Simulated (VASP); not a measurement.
# CdSe in VASP: a series of runs, part 2 of 2

VASP 6.6.1.

### 4 Relaxation of cell and atoms, PBE

INCAR reads:

```
SYSTEM = CdSe
ALGO = Normal
EDIFF = 1E-6
EDIFFG = -0.01
ENCUT = 600
GGA = PE
IBRION = 2
ISIF = 3
ISMEAR = 0
LASPH = .True.
LCHARG = .False.
LREAL = .False.
LWAVE = .False.
NELM = 60
NSW = 100
PREC = Accurate
SIGMA = 0.1
```

KPOINTS reads:

```
k-points
0
Gamma
  16 16 16
  0 0 0
```

POSCAR reads:

```
CdSe
1.0
    0.0000000000      2.8664912107      2.8664912107
    2.8664912107      0.0000000000      2.8664912107
    2.8664912107      2.8664912107      0.0000000000
Cd Se
1 1
Direct
    0.5000000000      0.5000000000      0.5000000000
    0.0000000000      0.0000000000      0.0000000000
```

Potentials or basis: VASP PAW PBE potentials, release 64 (Cd, Se).

Launch:

```
$ cat potpaw_PBE.64/Cd/POTCAR potpaw_PBE.64/Se/POTCAR > POTCAR
$ mpirun -np 1 vasp_std > vasp.out
```

OUTCAR:

```text
SYSTEM = CdSe
   EDIFF = 1E-6
   EDIFFG = -0.01
   ENCUT = 600
   GGA = PE
   IBRION = 2
   ISIF = 3
   ISMEAR = 0
   LASPH = .True.
   LREAL = .False.
   NELM = 60
   NSW = 100
   PREC = Accurate

 ion  position               nearest neighbor table
   1  0.500  0.500  0.500-   2 2.87   2 2.87   2 2.87   2 2.87   2 2.87   2 2.87
   2  0.000  0.000  0.000-   1 2.87   1 2.87   1 2.87   1 2.87   1 2.87   1 2.87

  LATTYP: Found a face centered cubic cell.
 ALAT       =     5.7329824214

  Lattice vectors:

 A1 = (   0.0000000000,   2.8664912107,   2.8664912107)
 A2 = (   2.8664912107,   0.0000000000,   2.8664912107)
 A3 = (   2.8664912107,   2.8664912107,   0.0000000000)

Analysis of symmetry for initial positions (statically):
=====================================================================
 Subroutine PRICEL returns:
 Original cell was already a primitive cell.

 Routine SETGRP: Setting up the symmetry group for a
 face centered cubic supercell.

 Subroutine GETGRP returns: Found 48 space group operations
 (whereof 48 operations were pure point group operations)
 out of a pool of 48 trial point group operations.

The static configuration has the point symmetry O_h .

Analysis of symmetry for dynamics (positions and initial velocities):
=====================================================================
 Subroutine PRICEL returns:
 Original cell was already a primitive cell.

 Routine SETGRP: Setting up the symmetry group for a
 face centered cubic supercell.

 Subroutine GETGRP returns: Found 48 space group operations
 (whereof 48 operations were pure point group operations)
 out of a pool of 48 trial point group operations.

The dynamic configuration has the point symmetry O_h .

 Subroutine INISYM returns: Found 48 space group operations
 (whereof 48 operations are pure point group operations),
 and found     1 'primitive' translations

----------------------------------------------------------------------------------------

                                     Primitive cell

  volume of cell :      47.1066

  direct lattice vectors                    reciprocal lattice vectors
     0.000000000  2.866491211  2.866491211    -0.174429281  0.174429281  0.174429281
     2.866491211  0.000000000  2.866491211     0.174429281 -0.174429281  0.174429281
     2.866491211  2.866491211  0.000000000     0.174429281  0.174429281 -0.174429281

  length of vectors
     4.053830747  4.053830747  4.053830747     0.302120376  0.302120376  0.302120376

  position of ions in fractional coordinates (direct lattice)
     0.500000000  0.500000000  0.500000000
     0.000000000  0.000000000  0.000000000

  ion indices of the primitive-cell ions
   primitive index   ion index
                 1           1
                 2           2

----------------------------------------------------------------------------------------

 KPOINTS: k-points

Automatic generation of k-mesh.
 Grid dimensions read from file:
 generate k-points for:   16   16   16

 Generating k-lattice:

  Cartesian coordinates                     Fractional coordinates (reciprocal lattice)
    -0.010901830  0.010901830  0.010901830     0.062500000  0.000000000  0.000000000
[... 44 lines left out ...]
   dimension x,y,z NGX =    32 NGY =   32 NGZ =   32
   dimension x,y,z NGXF=    64 NGYF=   64 NGZF=   64
   ions per type =               1   1
   NGX,Y,Z   is equivalent  to a cutoff of  13.12, 13.12, 13.12 a.u.
   NGXF,Y,Z  is equivalent  to a cutoff of  26.25, 26.25, 26.25 a.u.
 SYSTEM =  CdSe
   PREC   = accura    normal or accurate (medium, high low for compatibility)
   ISTART =      0    job   : 0-new  1-cont  2-samecut
   ICHARG =      2    charge: 1-file 2-atom 10-const
   ISPIN  =      1    spin polarized calculation?
   LNONCOLLINEAR =      F non collinear calculations
   LSORBIT =      F    spin-orbit coupling
   LASPH  =      T    aspherical Exc in radial PAW
   ENCUT  =  600.0 eV  44.10 Ry    6.64 a.u.   8.10  8.10  8.10*2*pi/ulx,y,z
   NELM   =     60;   NELMIN=  2; NELMDL= -5     # of ELM steps
   EDIFF  = 0.1E-05   stopping-criterion for ELM
   LREAL  =      F    real-space projection
   EDIFFG = -.1E-01   stopping-criterion for IOM
   NSW    =    100    number of steps for IOM
   IBRION =      2    ionic relax: 0-MD 1-quasi-New 2-CG
   NFREE  =      1    steps in history (QN), initial steepest desc. (CG)
   ISIF   =      3    stress and relaxation
   ISYM   =      2    0-nonsym 1-usesym 2-fastsym
   POTIM  = 0.5000    time-step for ionic-motion
   TEBEG  =    0.0;   TEEND  =   0.0 temperature during run
   PSTRESS=    0.0 pullay stress
   NELECT =      18.0000    total number of electrons
   NUPDOWN=      -1.0000    fix difference up-down
   EMIN   =  10.00;   EMAX   =-10.00  energy-range for DOS
   EFERMI =   0.00;   METHOD = LEGACY
   ISMEAR =     0;   SIGMA  =   0.10  broadening in eV -4-tet -1-fermi 0-gaus
   EFERMI_NEDOS =   21; number of points for ismear=-14 and -15
   IALGO  =     38    algorithm
   IMIX   =      4    mixing-type and parameters
     AMIX     =   0.40;   BMIX     =  1.00
     AMIX_MAG =   1.60;   BMIX_MAG =  1.00
  volume/ion in A,a.u.               =      23.55       158.95
  Fermi-wavevector in a.u.,A,eV,Ry     =   1.187969  2.244936 19.201494  1.411270
  Thomas-Fermi vector in A             =   2.324109
   LORBIT       =      0    0 simple, 1 ext, 2 COOP (PROOUT), +10 PAW based schemes
   GGA     = PE    functional components
   LHFCALC =     F    Hartree Fock is set to
   AEXX    =    0.0000 exact exchange contribution
   IVDW    =     0    specifies the selected vdW correction
   LEPSILON=     F    determine dielectric tensor
   LRPA    =     F    only Hartree local field effects (RPA)
 conjugate gradient relaxation of ions
 non-spin polarized calculation
 Gauss-broadening in eV      SIGMA  =   0.10
  energy-cutoff  :      600.00
  volume of cell :       47.11
 maximum number of plane-waves:      1592
   NGX = 17   NGY = 17   NGZ = 17

--------------------------------------- Ionic step        1  -------------------------------------------

 number of electron      17.9999994 magnetization

 Free energy of the ion-electron system (eV)
  ---------------------------------------------------
  ext. energy  EPLUGINS =         0.00000000
  ---------------------------------------------------
  free energy    TOTEN  =        -5.20437944 eV

  energy without entropy =       -5.20230904  energy(sigma->0) =       -5.20334424

------------------------ aborting loop because EDIFF is reached ----------------------------------------

  FORCE on cell =-STRESS in cart. coord.  units (eV):
  Direction    XX          YY          ZZ          XY          YZ          ZX
  --------------------------------------------------------------------------------------
  -------------------------------------------------------------------------------------
  Total        0.1205843      0.1205843      0.1205843      0.0000000      0.0000000      0.0000000
  in kB        4.1012791      4.1012791      4.1012791      0.0000000      0.0000000      0.0000000
  external PRESSURE =       4.1012791 kB  Pullay stress =       0.0000000 kB
[... 23 lines left out ...]
--------------------------------------- Ionic step        2  -------------------------------------------

 number of electron      17.9999996 magnetization

 E-fermi :   2.2764     XC(G=0):  -9.9959

 val. band max:        2.2494179388   @ k =  -0.1875   0.1875   0.0000
 cond. band min:       2.2992422727   @ k =  -0.4375   0.5000   0.0625
 fundamental gap:      0.0498243339
 Fermi energy:         2.2764270561

 k-point     1 :       0.0000    0.0000    0.0000
  band No.  band energies     occupation
      1     -10.6261      2.00000
      2      -5.6605      2.00000
      3      -5.6605      2.00000
      4      -5.6443      2.00000
      5      -5.6443      2.00000
      6      -5.6443      2.00000
      7       1.6502      2.00000
      8       1.6502      2.00000
      9       1.6502      2.00000
     10       2.3312      0.43876
     11      10.9003      0.00000
     12      10.9003      0.00000
     13      10.9003      0.00000
[... 403 lines left out ...]
--------------------------------------- Ionic step        3  -------------------------------------------

 number of electron      17.9999995 magnetization

 Free energy of the ion-electron system (eV)
  ---------------------------------------------------
  ext. energy  EPLUGINS =         0.00000000
  ---------------------------------------------------
  free energy    TOTEN  =        -5.20478747 eV

  energy without entropy =       -5.20270603  energy(sigma->0) =       -5.20374675

 E-fermi :   2.2931     XC(G=0): -10.0047

 val. band max:        2.2660703067   @ k =  -0.1875   0.1875   0.0000
 cond. band min:       2.3156758826   @ k =  -0.4375   0.5000   0.0625
 fundamental gap:      0.0496055758
 Fermi energy:         2.2930804980

 k-point     1 :       0.0000    0.0000    0.0000
  band No.  band energies     occupation
      1     -10.6207      2.00000
      2      -5.6472      2.00000
      3      -5.6472      2.00000
      4      -5.6310      2.00000
      5      -5.6310      2.00000
      6      -5.6310      2.00000
      7       1.6639      2.00000
      8       1.6639      2.00000
      9       1.6639      2.00000
     10       2.3548      0.38277
     11      10.9184      0.00000
     12      10.9184      0.00000
     13      10.9184      0.00000
[... 397 lines left out ...]
  FREE ENERGIE OF THE ION-ELECTRON SYSTEM (eV)
  ---------------------------------------------------
  free  energy   TOTEN  =        -5.2047874672 eV

  energy  without entropy=       -5.2027060297  energy(sigma->0) =       -5.20374675

 reached required accuracy - stopping structural energy minimisation
```

OSZICAR:

```text
N       E                     dE             d eps       ncg     rms          rms(c)
DAV:   1     0.107933438734E+03    0.10793E+03   -0.98247E+03  3770   0.144E+03
DAV:   2    -0.157745715077E+01   -0.10951E+03   -0.10423E+03  4270   0.306E+02
[... 19 lines left out ...]
   2 F= -.52047533E+01 E0= -.52037112E+01  d E =-.373873E-03
       N       E                     dE             d eps       ncg     rms          rms(c)
DAV:   1    -0.520534902423E+01   -0.59578E-03   -0.12270E-02  4270   0.146E+00    0.178E-01
DAV:   2    -0.520484424309E+01    0.50478E-03   -0.12532E-03  3955   0.552E-01    0.583E-02
DAV:   3    -0.520478896602E+01    0.55277E-04   -0.14778E-04  4245   0.141E-01    0.502E-02
DAV:   4    -0.520478684552E+01    0.21205E-05   -0.84478E-06  3900   0.277E-02    0.102E-02
DAV:   5    -0.520478746721E+01   -0.62170E-06   -0.10139E-06  1900   0.142E-02
   3 F= -.52047875E+01 E0= -.52037467E+01  d E =-.408030E-03
```

CONTCAR:

```text
CdSe
   1.00000000000000
     0.0000000000000000    2.8730333281637663    2.8730333281637663
     2.8730333281637663   -0.0000000000000000    2.8730333281637663
     2.8730333281637663    2.8730333281637663    0.0000000000000000
  Cd              Se
     1     1
Direct
     0.5000000000000000    0.5000000000000000    0.5000000000000000
     0.0000000000000000    0.0000000000000000    0.0000000000000000

  0.00000000E+00  0.00000000E+00  0.00000000E+00
  0.00000000E+00  0.00000000E+00  0.00000000E+00
```

Run time: 53 s. Hardware: 1 thread of Intel Xeon 6975P-C (Granite Rapids), shared host; peak memory 0.27 GiB.

What came out:

```
Free energy                           : -5.2048 eV
Relaxed volume                        : 23.71 Å³/atom
Relaxed cell                          : a = 4.063 Å, b = 4.063 Å, c = 4.063 Å, α = 60.00°, β = 60.00°, γ = 60.00°
Space group after relaxing (to 0.1 Å) : Fm-3m (No. 225)
Energy gained by relaxing             : 0.2 meV/atom
Ionic steps                           : 3
Pressure after relaxing               : 0.0 GPa
Band gap on the k mesh                : zero (bands 9 and 10 overlap by 0.44 eV)
```

The path:
```
step  energy change (eV)  largest force (eV/Å)  pressure (GPa)  volume (Å³)
   1              0.0000                0.0000            0.41        47.11
   2             -0.0004                0.0000           -0.10        47.52
   3             -0.0004                0.0000            0.01        47.43
```

Final structure:
```xyz
2
Lattice="0.0000 2.8730 2.8730 2.8730 0.0000 2.8730 2.8730 2.8730 0.0000" Properties=species:S:1:pos:R:3 pbc="T T T"
Cd    2.8730    2.8730    2.8730
Se    0.0000    0.0000    0.0000
```

Caveat: semilocal functionals underestimate gaps, and a narrow one can read as zero.

### 5 Summary

| task | cell | k mesh | cutoff (eV) | gap on the mesh (eV) | pressure (GPa) |
| --- | --- | --- | --- | --- | --- |
| single point | a = 4.052 Å, angles 119.9, 119.9, 90.2°, 2 atoms, atomic positions A | 6 × 6 × 6 | 520 | none | 0.5 |
| single point | a = 4.057 Å, angles 60.0°, 2 atoms, atomic positions B | 16 × 16 × 16 | 520 | none | 0.3 |
| relaxation of cell and atoms | relaxed from a = 4.054 Å, angles 60.0°, 2 atoms, atomic positions B | 16 × 16 × 16 | 600 | none | 0.0 |

Alike in all rows: level PBE; potentials or basis VASP PAW PBE potentials, release 64 (Cd, Se); no spin polarisation; smearing gaussian 0.1 eV.

Caveats: semilocal functionals underestimate gaps, and a narrow one can read as zero.

Total energies depend on the potentials used, so only differences within one code and one set of settings carry meaning.

The gap in the log of VASP goes by the Fermi energy; the results here count the filled bands.